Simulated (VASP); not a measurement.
Set up this calculation in VASP 6.6.1, as the native input.

```yaml
Task: single point
Functional: PBE
Potentials_or_basis: VASP PAW PBE potentials, release 64 (Al, In_d, N)
Cutoff: 600 eV
k_mesh: 6 × 6 × 1
Occupations: gaussian, width 0.1 eV
Spin: no spin polarisation
Dipole_correction: no
Further_INCAR_settings: ALGO = Normal; EDIFF = 1e-06; NBANDS = 46
```

The structure of Al2InN3 lies in POSCAR:

```
Al2InN3
1.0
    3.2691488150      0.0000000000      0.0000000000
   -1.6345744075      2.8311659225      0.0000000000
    0.0000000000      0.0000000000     16.0357452460
Al In N
4 2 6
Direct
    0.6666666667      0.3333333333      0.5065322497
    0.6666666667      0.3333333333      0.1602235192
    0.3333333333      0.6666666667      0.0065322497
    0.3333333333      0.6666666667      0.6602235192
    0.3333333333      0.6666666667      0.3339014430
    0.6666666667      0.3333333333      0.8339014430
    0.6666666667      0.3333333333      0.6249526519
    0.6666666667      0.3333333333      0.2774744900
    0.3333333333      0.6666666667      0.4719156462
    0.3333333333      0.6666666667      0.1249526519
    0.3333333333      0.6666666667      0.7774744900
    0.6666666667      0.3333333333      0.9719156462
```

One way to write it, as run:

INCAR

```
SYSTEM = Al2InN3
ALGO = Normal ; EDIFF = 1E-6
ENCUT = 600 ; GGA = PE
GGA_COMPAT = .FALSE. ; ISIF = 2
ISMEAR = 0 ; LASPH = .TRUE.
LCHARG = .TRUE. ; LELF = .TRUE.
LREAL = .FALSE. ; LVHAR = .TRUE.
LWAVE = .FALSE. ; NBANDS = 46
NELM = 120 ; PREC = Accurate
SIGMA = 0.1
```

KPOINTS

```
k-points
0
G
  6 6 1
  0 0 0
```

Potentials or basis: VASP PAW PBE potentials, release 64 (Al, In_d, N).

The run is started by

```sh
$ cat potpaw_PBE.64/Al/POTCAR potpaw_PBE.64/In_d/POTCAR potpaw_PBE.64/N/POTCAR > POTCAR
$ mpirun -np 1 vasp_std > vasp.out
```

It gave:

```
Pressure               : -0.4 GPa
Largest force          : 0.039 eV/Å
Band gap on the k mesh : 1.22 eV
```

Caveat: spin-orbit coupling is left out, which moves the levels of the heavy elements.

It took 100 s on 1 thread of Intel(R) Xeon(R) Processor (Emerald Rapids), on a shared host, peak memory 0.33 GiB.
